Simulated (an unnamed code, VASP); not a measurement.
## Sr in VASP and in the unnamed code

```
CELL_PARAMETERS angstrom
0.00000 2.90289 2.90289
2.90289 0.00000 2.90289
2.90289 2.90289 0.00000
ATOMIC_POSITIONS crystal
Sr 0.00000 0.00000 0.00000
```

Alike in both runs: task single point; functional LDA; k mesh 10 × 10 × 10; occupations fermi-dirac, width 0.1 eV; no spin polarisation.

|  | VASP | unnamed code |
| --- | --- | --- |
| version | VASP 6.6.1 | unnamed code |
| potentials or method | VASP PAW LDA potentials, release 64 (Sr_sv), cutoff 500 eV | plane waves (420 eV) with PAW, scalar-relativistic |
| valence electrons in the cell | 10 | 10 |

```tsv
	VASP	unnamed code	unnamed code less VASP
pressure (GPa)	0.0	0.0	+0.01
```

LDA's correlation is that of Perdew and Zunger in VASP and of Perdew and Wang (1992) in the unnamed code.

Time and hardware:

|  | VASP | unnamed code |
| --- | --- | --- |
| wall time | not given | 0.8 s |
| run on | 1 core | 2 threads |
| processor | Intel Xeon 8259CL | Arm Neoverse V1 |
| launch command | `mpirun -np 1 vasp_std > vasp.out` | `dft run input.yaml --threads 2 --pin off --max-ram 5120MiB --backend cpu --events-out ev --progress --plain --runs-dir out` |

Each run was timed once on a host shared with other jobs, which can slow it. A run may also have computed things that aren't shown. The unnamed code was a development build.
